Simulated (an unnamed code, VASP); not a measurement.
## MgS in VASP and in the unnamed code

```
Mg S
1.0
     0.00000    2.84913    2.84913
     2.84913    0.00000    2.84913
     2.84913    2.84913    0.00000
Mg S
1 1
Cartesian
  0.0000 0.0000 0.0000
  2.8491 2.8491 2.8491
```

Alike in both runs: task single point; functional PBEsol; k mesh 6 × 6 × 6; occupations gaussian, width 0.1 eV; no spin polarisation.

|  | VASP | unnamed code |
| --- | --- | --- |
| version | VASP 6.6.1 | unnamed code |
| potentials or method | VASP PAW PBE potentials, release 64 (Mg, S), cutoff 600 eV | scalar-relativistic, plane waves, PAW |
| valence electrons in the cell | 8 | 16 |

VASP gave:

- gap on the k mesh at the Fermi level (eV): 1.82
- least direct gap on the mesh (eV): 1.82
- pressure (GPa): -12.6

Estimate the unnamed code's values.

gap on the k mesh at the Fermi level (eV): 1.83; least direct gap on the mesh (eV): 1.83; pressure (GPa): -12.4.

VASP's potentials were made for PBE, not for PBEsol. The functional is the same, so the differences come from potentials, cutoffs and numerics. VASP's potentials hold 8 valence electrons a cell and the unnamed code's 16, so a difference there can come from the potentials and not from the codes.

Cost of the runs:

- unnamed code: 1.7 s of wall time on 1 thread (processor not recorded), started by `dft run input.yaml --threads 1 --pin off --max-ram 1331MiB --backend cpu --events-out ev --progress --plain --runs-dir out`.

Each run was timed once on a shared host, so it is rough. A run may also have computed things that aren't shown. The unnamed code was a development build.
